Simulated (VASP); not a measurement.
Input of a VASP 6.6.1 run:

File INCAR:

```
SYSTEM = Zr
  PREC = Accurate
  ENCUT = 500
  EDIFF = 1E-6
  ISMEAR = 0
  SIGMA = 0.1
  LREAL = .False.
  LASPH = .True.
  NELM = 120
  ALGO = Normal
  ISIF = 2
  LWAVE = .False.
  LCHARG = .False.
  GGA = PS
  NBANDS = 12
  GGA_COMPAT = .False.
```

The input KPOINTS:

```
regular mesh
0
Gamma
  15 15 15
  0 0 0
```

File POSCAR:

```
Zr
1.0
   -1.6892549000      1.6892549000      1.6892549000
    1.7616549000     -1.7616549000      1.8340549000
    1.7616549000      1.8340549000     -1.7616549000
Zr
1
Direct
    0.0000000000      0.0000000000      0.0000000000
```

Potentials or basis: VASP PAW PBE potentials, release 64 (Zr_sv).

The run is started by

```console
$ cat potpaw_PBE.64/Zr_sv/POTCAR > POTCAR
$ mpirun -np 1 vasp_std > vasp.out
```

(1) What does it give for the band gap on the k mesh?

(2) What does it give for the pressure?

Results:

(1) zero (bands 6 and 7 overlap by 1.65 eV).

(2) -0.1 GPa.

Caveat: the cell differs from its parent crystal (strained); the PAW data sets were made with another functional, which shifts forces and pressure a little.

Cost: the PBEsol single point behind this needed 90 s of wall time on one MPI rank of Intel Xeon 8259CL. The host was shared with other jobs.
